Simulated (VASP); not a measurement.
# CoGe3 (Pm-3m) in VASP: notebook

The runs below take CoGe3 through relaxation of cell and atoms, single point, with PBE.

Program: VASP 6.6.1. These are calculated values, not measurements. Logs are shortened: lines on timing, memory, paths and dates and some standing lists are left out, and cuts for length are marked.

### Step 1. The cell of the first run

The structure is cubic, space group Pm-3m (No. 221). Conventional cell: a = 3.992 Å, b = 3.992 Å, c = 3.992 Å, α = 90.00°, β = 90.00°, γ = 90.00°. Ge (site symmetry 4/mmm) has 8 Ge at 2.82 Å and 4 Co at 2.82 Å within 3.7 Å. Within 3.7 Å of Ge (site symmetry 4/mmm) lie 8 Ge at 2.82 Å and 4 Co at 2.82 Å. Within 3.7 Å of Co (site symmetry m-3m) lie 12 Ge at 2.82 Å.

### Step 2. Relaxation of cell and atoms, PBE, collinear spin, antiferromagnetic start

Contents of INCAR:

```
SYSTEM = CoGe3
  ALGO = Normal
  EDIFF = 1E-6
  EDIFFG = -0.01
  ENCUT = 600
  GGA = PE
  IBRION = 2
  ISIF = 3
  ISMEAR = 0
  ISPIN = 2
  KPAR = 4
  LASPH = .True.
  LCHARG = .False.
  LMAXMIX = 4
  LORBIT = 11
  LREAL = .False.
  LWAVE = .False.
  MAGMOM = 0 0 0 0 0 0 2 -2
  NELM = 150
  NSW = 80
  PREC = Accurate
  SIGMA = 0.1
```

Contents of KPOINTS:

```
k-points
0
Gamma
  10 10 5
  0 0 0
```

Contents of POSCAR:

```
CoGe3
1.0
    3.9922210234      0.0000000000      0.0000000000
    0.0000000000      3.9922210234      0.0000000000
    0.0000000000      0.0000000000      7.9844420468
Ge Co
6 2
Direct
    0.0000000000      0.5000000000      0.2500000000
    0.5000000000      1.0000000000      0.2500000000
    0.5000000000      0.5000000000      0.0000000000
    0.0000000000      0.5000000000      0.7500000000
    0.5000000000      1.0000000000      0.7500000000
    0.5000000000      0.5000000000      0.5000000000
    1.0000000000      1.0000000000      1.0000000000
    1.0000000000      1.0000000000      0.5000000000
```

Potentials or basis: VASP PAW PBE potentials, release 64 (Ge_d, Co).

On the command line:

```bash
$ cat potpaw_PBE.64/Ge_d/POTCAR potpaw_PBE.64/Co/POTCAR > POTCAR
$ mpirun -np 4 vasp_std > vasp.out
```

OUTCAR:

```text
SYSTEM = CoGe3
   EDIFF = 1E-6
   EDIFFG = -0.01
   ENCUT = 600
   GGA = PE
   IBRION = 2
   ISIF = 3
   ISMEAR = 0
   ISPIN = 2
   LASPH = .True.
   LORBIT = 11
   LREAL = .False.
   NELM = 150
   NSW = 80
   PREC = Accurate

 ion  position               nearest neighbor table
   1  0.000  0.500  0.250-   2 2.82   3 2.82   6 2.82   7 2.82   8 2.82   2 2.82   7 2.82   8 2.82
                             2 2.82   3 2.82   6 2.82   2 2.82
   2  0.500  0.000  0.250-   1 2.82   3 2.82   6 2.82   7 2.82   8 2.82   1 2.82   3 2.82   6 2.82
                             1 2.82   7 2.82   8 2.82   1 2.82
   3  0.500  0.500  0.000-   1 2.82   2 2.82   4 2.82   5 2.82   7 2.82   2 2.82   5 2.82   7 2.82
                             1 2.82   4 2.82   7 2.82   7 2.82
   4  0.000  0.500  0.750-   3 2.82   5 2.82   6 2.82   7 2.82   8 2.82   5 2.82   7 2.82   8 2.82
                             3 2.82   5 2.82   6 2.82   5 2.82
   5  0.500  0.000  0.750-   3 2.82   4 2.82   6 2.82   7 2.82   8 2.82   3 2.82   4 2.82   6 2.82
                             4 2.82   7 2.82   8 2.82   4 2.82
   6  0.500  0.500  0.500-   1 2.82   2 2.82   4 2.82   5 2.82   8 2.82   2 2.82   5 2.82   8 2.82
                             1 2.82   4 2.82   8 2.82   8 2.82
   7  0.000  0.000  0.000-   1 2.82   2 2.82   3 2.82   4 2.82   5 2.82   1 2.82   3 2.82   4 2.82
                             2 2.82   3 2.82   5 2.82   3 2.82
   8  0.000  0.000  0.500-   1 2.82   2 2.82   4 2.82   5 2.82   6 2.82   1 2.82   4 2.82   6 2.82
                             2 2.82   5 2.82   6 2.82   6 2.82

  LATTYP: Found a simple tetragonal cell.
 ALAT       =     3.9922210234
 C/A-ratio  =     2.0000000000

  Lattice vectors:

 A1 = (   3.9922210234,   0.0000000000,   0.0000000000)
 A2 = (   0.0000000000,   3.9922210234,   0.0000000000)
 A3 = (   0.0000000000,   0.0000000000,   7.9844420468)

Analysis of symmetry for initial positions (statically):
=====================================================================
 Subroutine PRICEL returns following result:

  LATTYP: Found a simple cubic cell.
 ALAT       =     3.9922210234
[... 12 lines left out ...]
 Subroutine GETGRP returns: Found 16 space group operations
 (whereof 16 operations were pure point group operations)
 out of a pool of 16 trial point group operations.

The static configuration has the point symmetry D_4h.

Analysis of symmetry for dynamics (positions and initial velocities):
=====================================================================
 Subroutine PRICEL returns following result:

  LATTYP: Found a simple cubic cell.
 ALAT       =     3.9922210234
[... 12 lines left out ...]
 Subroutine GETGRP returns: Found 16 space group operations
 (whereof 16 operations were pure point group operations)
 out of a pool of 16 trial point group operations.

The dynamic configuration has the point symmetry D_4h.

Analysis of structural, dynamic, and magnetic symmetry:
=====================================================================
 Subroutine PRICEL returns following result:

  LATTYP: Found a simple cubic cell.
 ALAT       =     3.9922210234
[... 12 lines left out ...]
 Subroutine GETGRP returns: Found 16 space group operations
 (whereof 16 operations were pure point group operations)
 out of a pool of 16 trial point group operations.

The overall configuration has the point symmetry D_4h.

 Subroutine INISYM returns: Found 16 space group operations
 (whereof 16 operations are pure point group operations),
 and found     2 'primitive' translations

----------------------------------------------------------------------------------------

                                     Primitive cell

  volume of cell :      63.6273

  direct lattice vectors                    reciprocal lattice vectors
     3.992221023  0.000000000  0.000000000     0.250487133  0.000000000  0.000000000
     0.000000000  3.992221023  0.000000000     0.000000000  0.250487133  0.000000000
     0.000000000  0.000000000  3.992221023     0.000000000  0.000000000  0.250487133

  length of vectors
     3.992221023  3.992221023  3.992221023     0.250487133  0.250487133  0.250487133

  position of ions in fractional coordinates (direct lattice)
     0.000000000  0.500000000  0.500000000
     0.500000000  0.000000000  0.500000000
     0.500000000  0.500000000  0.000000000
     0.000000000  0.000000000  0.000000000

  ion indices of the primitive-cell ions
   primitive index   ion index
                 1           1
[... 59 lines left out ...]
   total plane-waves  NPLWV =  65536
   dimension x,y,z NGX =    32 NGY =   32 NGZ =   64
   dimension x,y,z NGXF=    64 NGYF=   64 NGZF=  128
   ions per type =               6   2
   NGX,Y,Z   is equivalent  to a cutoff of  13.33, 13.33, 13.33 a.u.
   NGXF,Y,Z  is equivalent  to a cutoff of  26.65, 26.65, 26.65 a.u.
 SYSTEM =  CoGe3
   PREC   = accura    normal or accurate (medium, high low for compatibility)
   ISTART =      0    job   : 0-new  1-cont  2-samecut
   ICHARG =      2    charge: 1-file 2-atom 10-const
   ISPIN  =      2    spin polarized calculation?
   LNONCOLLINEAR =      F non collinear calculations
   LSORBIT =      F    spin-orbit coupling
   LASPH  =      T    aspherical Exc in radial PAW
   ENCUT  =  600.0 eV  44.10 Ry    6.64 a.u.   7.97  7.97 15.95*2*pi/ulx,y,z
   NELM   =    150;   NELMIN=  2; NELMDL= -5     # of ELM steps
   EDIFF  = 0.1E-05   stopping-criterion for ELM
   LREAL  =      F    real-space projection
   EDIFFG = -.1E-01   stopping-criterion for IOM
   NSW    =     80    number of steps for IOM
   IBRION =      2    ionic relax: 0-MD 1-quasi-New 2-CG
   NFREE  =      1    steps in history (QN), initial steepest desc. (CG)
   ISIF   =      3    stress and relaxation
   ISYM   =      2    0-nonsym 1-usesym 2-fastsym
   POTIM  = 0.5000    time-step for ionic-motion
   TEBEG  =    0.0;   TEEND  =   0.0 temperature during run
   PSTRESS=    0.0 pullay stress
   NELECT =     102.0000    total number of electrons
   NUPDOWN=      -1.0000    fix difference up-down
   EMIN   =  10.00;   EMAX   =-10.00  energy-range for DOS
   EFERMI =   0.00;   METHOD = LEGACY
   ISMEAR =     0;   SIGMA  =   0.10  broadening in eV -4-tet -1-fermi 0-gaus
   EFERMI_NEDOS =   21; number of points for ismear=-14 and -15
   IALGO  =     38    algorithm
   IMIX   =      4    mixing-type and parameters
     AMIX     =   0.40;   BMIX     =  1.00
     AMIX_MAG =   1.60;   BMIX_MAG =  1.00
  volume/ion in A,a.u.               =      15.91       107.34
  Fermi-wavevector in a.u.,A,eV,Ry     =   1.520724  2.873751 31.464841  2.312601
  Thomas-Fermi vector in A             =   2.629536
   LORBIT       =     11    0 simple, 1 ext, 2 COOP (PROOUT), +10 PAW based schemes
   GGA     = PE    functional components
   LHFCALC =     F    Hartree Fock is set to
   AEXX    =    0.0000 exact exchange contribution
   IVDW    =     0    specifies the selected vdW correction
   LEPSILON=     F    determine dielectric tensor
   LRPA    =     F    only Hartree local field effects (RPA)
 conjugate gradient relaxation of ions
 spin polarized calculation
 Gauss-broadening in eV      SIGMA  =   0.10
  energy-cutoff  :      600.00
  volume of cell :      127.25
 maximum number of plane-waves:      4336
 NGX is ok and might be reduce to    32

--------------------------------------- Ionic step        1  -------------------------------------------

 number of electron     101.9999897 magnetization      -0.0000000

 number of electron     101.9999897 magnetization       0.0000000

 Free energy of the ion-electron system (eV)
  ---------------------------------------------------
  ext. energy  EPLUGINS =         0.00000000
  ---------------------------------------------------
  free energy    TOTEN  =       -37.97331104 eV

  energy without entropy =      -37.94272759  energy(sigma->0) =      -37.95801932

------------------------ aborting loop because EDIFF is reached ----------------------------------------

  FORCE on cell =-STRESS in cart. coord.  units (eV):
  Direction    XX          YY          ZZ          XY          YZ          ZX
  --------------------------------------------------------------------------------------
  -------------------------------------------------------------------------------------
  Total        0.8525782      0.8525782      1.6001905      0.0000000      0.0000000      0.0000000
  in kB       10.7342340     10.7342340     20.1469140      0.0000000      0.0000000      0.0000000
  external PRESSURE =      13.8717940 kB  Pullay stress =       0.0000000 kB
[... 111 lines left out ...]
  FREE ENERGIE OF THE ION-ELECTRON SYSTEM (eV)
  ---------------------------------------------------
  free  energy   TOTEN  =       -37.9837450794 eV

  energy  without entropy=      -37.9526641061  energy(sigma->0) =      -37.96820459

[... ionic steps 4 to 7 ...]

--------------------------------------- Ionic step        8  -------------------------------------------

 number of electron     102.0000016 magnetization      -0.0000000

 number of electron     102.0000016 magnetization       0.0000000
[... 85 lines left out ...]
 number of electron     102.0000122 magnetization       0.0000000

 number of electron     102.0000122 magnetization      -0.0000000

 Free energy of the ion-electron system (eV)
  ---------------------------------------------------
  ext. energy  EPLUGINS =         0.00000000
  ---------------------------------------------------
  free energy    TOTEN  =       -38.00125579 eV

  energy without entropy =      -37.97015463  energy(sigma->0) =      -37.98570521

 E-fermi :   7.9008     XC(G=0): -11.8642

 val. band max:        7.8987755405   @ k =   0.4000   0.3000   0.0000
 cond. band min:       7.9105911595   @ k =   0.2000   0.1000   0.4000
 fundamental gap:      0.0118156190
 Fermi energy:         7.9007694632

 spin component 1

 k-point     1 :       0.0000    0.0000    0.0000
  band No.  band energies     occupation
      1     -16.9892      1.00000
      2     -16.9840      1.00000
      3     -16.9839      1.00000
      4     -16.9802      1.00000
      5     -16.9802      1.00000
      6     -16.9230      1.00000
[... 1525 lines left out ...]
     60      12.2698      0.00000
     61      12.3429      0.00000

 [... further k-points ...]

 spin component 2

 k-point     1 :       0.0000    0.0000    0.0000
  band No.  band energies     occupation
      1     -16.9892      1.00000
      2     -16.9840      1.00000
      3     -16.9839      1.00000
      4     -16.9802      1.00000
      5     -16.9802      1.00000
      6     -16.9230      1.00000
[... 1562 lines left out ...]
  FREE ENERGIE OF THE ION-ELECTRON SYSTEM (eV)
  ---------------------------------------------------
  free  energy   TOTEN  =       -38.0012557891 eV

  energy  without entropy=      -37.9701546316  energy(sigma->0) =      -37.98570521

 reached required accuracy - stopping structural energy minimisation

 total charge

# of ion       s       p       d       tot
------------------------------------------
    1        1.238   0.979  10.048  12.265
    2        1.238   0.979  10.048  12.265
    3        1.233   0.966  10.045  12.244
    4        1.238   0.979  10.048  12.265
    5        1.238   0.979  10.048  12.265
    6        1.233   0.966  10.045  12.244
    7        0.340   0.250   7.382   7.972
    8        0.340   0.250   7.382   7.972
--------------------------------------------------
tot          8.096   6.349  75.044  89.490

 magnetization (x)

# of ion       s       p       d       tot
------------------------------------------
    1        0.000   0.000   0.000   0.000
    2        0.000   0.000   0.000   0.000
    3        0.023  -0.035  -0.001  -0.013
    4        0.000   0.000   0.000   0.000
    5        0.000   0.000   0.000   0.000
    6       -0.023   0.035   0.001   0.013
    7        0.011  -0.001   1.210   1.220
    8       -0.011   0.001  -1.210  -1.220
--------------------------------------------------
tot          0.000   0.000   0.000   0.000
```

It took 21 min on 4 MPI ranks of Intel Xeon 6975P-C (Granite Rapids), shared host; peak memory 0.91 GiB.

Results:

- Free energy: -38.0013 eV
- Relaxed volume: 16.20 Å³/atom
- Relaxed cell: a = 3.925 Å, b = 3.925 Å, c = 8.409 Å, α = 90.00°, β = 90.00°, γ = 90.00°
- Space group after relaxing (to 0.1 Å): P4/mmm (No. 123)
- Energy gained by relaxing: 3.5 meV/atom
- Ionic steps: 10
- Pressure after relaxing: 0.0 GPa
- Band gap on the k mesh: zero (filled and empty bands overlap)
- Net moment: 0.00 μB per cell
- Site moments: Ge +0.00, -0.01, +0.01 (each value once); Co +1.22, -1.22 μB
- Valence electrons inside the program's atomic spheres: Ge 12.27, 12.24 (each value once); Co 7.97

The path:
| step | energy change (eV) | largest force (eV/Å) | pressure (GPa) | volume (Å³) |
| --- | --- | --- | --- | --- |
| 1 | 0.0000 | 0.0000 | 1.39 | 127.25 |
| 2 | -0.0111 | 0.0000 | -0.04 | 129.81 |
| 3 | -0.0104 | 0.0000 | -0.46 | 130.22 |
| 4 | -0.0110 | 0.0000 | -0.38 | 129.90 |
| 5 | -0.0136 | 0.0000 | 0.11 | 129.18 |
| 6 | -0.0141 | 0.0000 | 0.42 | 128.72 |
| 7 | -0.0164 | 0.0000 | 0.35 | 128.81 |
| 8 | -0.0222 | 0.0000 | 0.27 | 129.06 |
| 9 | -0.0277 | 0.0000 | 0.05 | 129.50 |
| 10 | -0.0279 | 0.0000 | -0.04 | 129.58 |

Final structure:
```
Ge Co
1.0
     3.92550    0.00000    0.00000
     0.00000    3.92550    0.00000
     0.00000    0.00000    8.40921
Ge Co
6 2
Direct
  0.00000 0.50000 0.25000
  0.50000 0.00000 0.25000
  0.50000 0.50000 0.00000
  0.00000 0.50000 0.75000
  0.50000 0.00000 0.75000
  0.50000 0.50000 0.50000
  0.00000 0.00000 0.00000
  0.00000 0.00000 0.50000
```

Caveat: the antiferromagnetic order is the one typed at the start, and another may lie lower.

### Step 3. Single point, PBE, collinear spin, antiferromagnetic start

Contents of INCAR:

```
PREC = Accurate ; ENCUT = 520
EDIFF = 1E-6 ; ISMEAR = 0
SIGMA = 0.1 ; LREAL = False
LASPH = True ; NELM = 150
ALGO = Normal ; ISIF = 2
LWAVE = False ; LCHARG = True
ISPIN = 2 ; MAGMOM = 0 0 0 0 0 0 2 -2
LORBIT = 11 ; LMAXMIX = 4
GGA = PE ; LELF = True
LVHAR = True ; NBANDS = 65
```

Contents of KPOINTS:

```
Automatic mesh
0
Gamma
  10 10 5
```

Contents of POSCAR:

```
CoGe3
1.0
    3.9922210267      0.0000000000      3.9922210267
    0.0000000000      3.9922210267      3.9922210267
    0.0000000000      0.0000000000      7.9844420534
Ge Co
6 2
Direct
    1.0000000000      0.5000000000      0.0000000000
    0.5000000000      1.0000000000      0.0000000000
    0.5000000000      0.5000000000      0.5000000000
    1.0000000000      0.5000000000      0.5000000000
    0.5000000000      1.0000000000      0.5000000000
    0.5000000000      0.5000000000      0.0000000000
    1.0000000000      1.0000000000      0.0000000000
    1.0000000000      1.0000000000      0.5000000000
```

Potentials or basis: VASP PAW PBE potentials, release 64 (Ge_d, Co).

On the command line:

```bash
$ cat potpaw_PBE.64/Ge_d/POTCAR potpaw_PBE.64/Co/POTCAR > POTCAR
$ mpirun -np 1 vasp_std > vasp.out
```

It took 19 min on 1 thread of AMD EPYC (Zen 3), shared host; peak memory 0.57 GiB.

Results (log left out):

| Item | Value |
| --- | --- |
| Free energy | -37.8723 eV |
| Pressure | 0.5 GPa |
| Band gap on the k mesh | zero (filled and empty bands overlap) |
| Net moment | 0.00 μB per cell |
| Site moments | Ge +0.00; Co +0.58, -0.58 μB |
| Valence electrons inside the program's atomic spheres | Ge 12.27; Co 8.02 |

Levels at points of the mesh, in eV from the Fermi level:
Spin up:
```csv
k point,band 47,band 48,band 49,band 50,band 51,band 52,band 53,band 54,band 55,band 56
"(0.00, 0.00, 0.00)",-0.76,-0.76,-0.75,-0.17,-0.17,-0.15,-0.15,-0.15,0.48,3.46
"(0.50, 0.00, 0.00)",-0.63,-0.50,-0.50,-0.02,0.36,0.36,0.42,0.66,0.71,1.22
```
Spin down:
```
           k point  band 49  band 50  band 51  band 52  band 53  band 54
(0.00, 0.00, 0.00)    -0.75    -0.17    -0.17    -0.15    -0.15    -0.15
(0.50, 0.00, 0.00)    -0.50    -0.02     0.36     0.36     0.42     0.66
```

Caveat: the antiferromagnetic order is the one typed at the start, and another may lie lower.

### Step 4. Single point, PBE, collinear spin, antiferromagnetic start

Contents of INCAR:

```
  PREC = Accurate
  ENCUT = 520
  EDIFF = 1E-6
  ISMEAR = 0
  SIGMA = 0.1
  LREAL = F
  LASPH = T
  NELM = 150
  ALGO = Normal
  ISIF = 2
  LWAVE = F
  LCHARG = F
  ISPIN = 2
  MAGMOM = 0 0 0 0 0 0 2 -2
  LORBIT = 11
  LMAXMIX = 4
  GGA = PE
  NBANDS = 65
  KPAR = 4
```

KPOINTS is that of step 3.

Contents of POSCAR:

```
CoGe3
1.0
    3.9922210234      0.0000000000      0.0000000000
    0.0000000000      3.9922210234      0.0000000000
    0.0000000000      0.0000000000      7.9844420468
Ge Co
6 2
Direct
    0.0000000000      0.5000000000      0.2500000000
    0.5000000000      1.0000000000      0.2500000000
    0.5000000000      0.5000000000      0.0000000000
    0.0000000000      0.5000000000      0.7500000000
    0.5000000000      1.0000000000      0.7500000000
    0.5000000000      0.5000000000      0.5000000000
    1.0000000000      1.0000000000      1.0000000000
    1.0000000000      1.0000000000      0.5000000000
```

On the command line:

```bash
$ cat potpaw_PBE.64/Ge_d/POTCAR potpaw_PBE.64/Co/POTCAR > POTCAR
$ mpirun -np 4 vasp_std > vasp.out
```

It took 5.2 min on 4 MPI ranks of Intel Xeon Platinum 8488C (Sapphire Rapids), shared host; peak memory 0.75 GiB.

Results (log left out):

```
Free energy                                           : -37.9732 eV
Pressure                                              : 1.4 GPa
Band gap on the k mesh                                : zero (filled and empty bands overlap)
Net moment                                            : 0.00 μB per cell
Site moments                                          : Ge +0.00, -0.01, +0.01 (each value once); Co +1.16, -1.16 μB
Valence electrons inside the program's atomic spheres : Ge 12.27; Co 8.00
```

Stress tensor (GPa, compression positive):
```
1.04 0.00 0.00
0.00 1.04 0.00
0.00 0.00 1.98
```

Levels at points of the mesh, in eV from the Fermi level:
Spin up:
```
           k point  band 47  band 48  band 49  band 50  band 51  band 52  band 53  band 54  band 55  band 56
(0.00, 0.00, 0.00)    -0.53    -0.53    -0.52    -0.41    -0.25     0.43     0.44     0.44     0.65     0.68
(0.50, 0.00, 0.00)    -0.63    -0.52    -0.52     0.00     0.03     0.25     0.65     0.66     0.70     1.20
(0.50, 0.50, 0.00)    -0.83    -0.50    -0.47    -0.35    -0.34    -0.34    -0.01     0.53     1.20     1.20
```
Spin down:
```tsv
k point	band 48	band 49	band 50	band 51	band 52	band 53	band 54	band 55
(0.00, 0.00, 0.00)	-0.53	-0.52	-0.41	-0.25	0.43	0.44	0.44	0.65
(0.50, 0.00, 0.00)	-0.52	-0.52	0.00	0.03	0.25	0.65	0.66	0.70
(0.50, 0.50, 0.00)	-0.50	-0.47	-0.35	-0.34	-0.34	-0.01	0.53	1.20
```

Caveat: the antiferromagnetic order is the one typed at the start, and another may lie lower.

### Step 5. Summary

```tsv
task	cell	cutoff (eV)	gap on the mesh (eV)	pressure (GPa)	moment (μB)
relaxation of cell and atoms	relaxed from a = 3.992, b = 3.992, c = 7.984 Å, 8 atoms	600	none	0.0	0.00
single point	a = 5.646, b = 5.646, c = 7.984 Å, angles 45.0, 45.0, 60.0°, 8 atoms	520	none	0.5	0.00
single point	a = 3.992, b = 3.992, c = 7.984 Å, 8 atoms	520	none	1.4	0.00
```

Alike in all rows: level PBE; potentials or basis VASP PAW PBE potentials, release 64 (Ge_d, Co); spin collinear, antiferromagnetic start; k mesh 10 × 10 × 5; smearing gaussian 0.1 eV.

Caveats: the antiferromagnetic order is the one typed at the start, and another may lie lower.

Total energies depend on the potentials used, so only differences within one code and one set of settings carry meaning.

The gap in the log of VASP goes by the Fermi energy; the results here count the filled bands.